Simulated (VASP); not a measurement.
Write the native input for VASP 6.6.1 that does the following.

* Task: relaxation of cell and atoms
* Functional: PBE
* Potentials or basis: VASP PAW PBE potentials, release 64 (Sn_d, H)
* Cutoff: 500 eV
* k mesh: 4 × 4 × 4
* Occupations: gaussian, width 0.15 eV
* Spin: no spin polarisation
* Dipole correction: no
* Further INCAR settings: ALGO = Normal; EDIFF = 1e-07; IBRION = 2; EDIFFG = -0.08; NSW = 36; ISIF = 3

The structure of SnH2 lies in POSCAR:

```
SnH2
1.0
    0.0000000000      2.8535253500      2.8535253500
    2.8535253500      0.0000000000      2.8535253500
    2.8535253500      2.8535253500      0.0000000000
Sn H
1 2
Direct
    0.7500000000      0.7500000000      0.7500000000
    0.2500000000      0.2500000000      0.2500000000
    0.5000000000      0.5000000000      0.5000000000
```

The input as run:

INCAR

```
PREC = Accurate
ENCUT = 500
EDIFF = 1E-7
ISMEAR = 0
SIGMA = 0.15
LREAL = F
LASPH = T
NELM = 120
ALGO = Normal
ISIF = 3
LWAVE = F
LCHARG = F
GGA = PE
IBRION = 2
NSW = 36
EDIFFG = -0.08
GGA_COMPAT = F
NELMIN = 4
```

KPOINTS

```
regular mesh
0
Gamma
  4 4 4
```

Potentials or basis: VASP PAW PBE potentials, release 64 (Sn_d, H).

Launch:

```console
$ cat potpaw_PBE.64/Sn_d/POTCAR potpaw_PBE.64/H/POTCAR > POTCAR
$ mpirun -np 1 vasp_std > vasp.out
```

Results of the run:

```json
{
 "Relaxed volume": "11.84 Å³/atom",
 "Relaxed cell": "a = 3.690 Å, b = 3.690 Å, c = 3.690 Å, α = 60.00°, β = 60.00°, γ = 60.00°",
 "Space group after relaxing (to 0.05 Å)": "F-43m (No. 216)",
 "Energy gained by relaxing": "111.7 meV/atom",
 "Ionic steps": "4",
 "Pressure after relaxing": "0.3 GPa",
 "Band gap on the k mesh": "zero (band 8 reaches 9.01 eV, above the bottom of band 9 at 4.38 eV)"
}
```

Caveat: the k points lie up to 0.52 Å⁻¹ apart in the final cell; the volume moved by over 15 % at a fixed basis, so the end points are rough; spin-orbit coupling is left out, which moves the levels of the heavy elements.

It took 43 s on 1 thread of Intel Xeon 8259CL (shared host), peak memory 0.17 GiB.
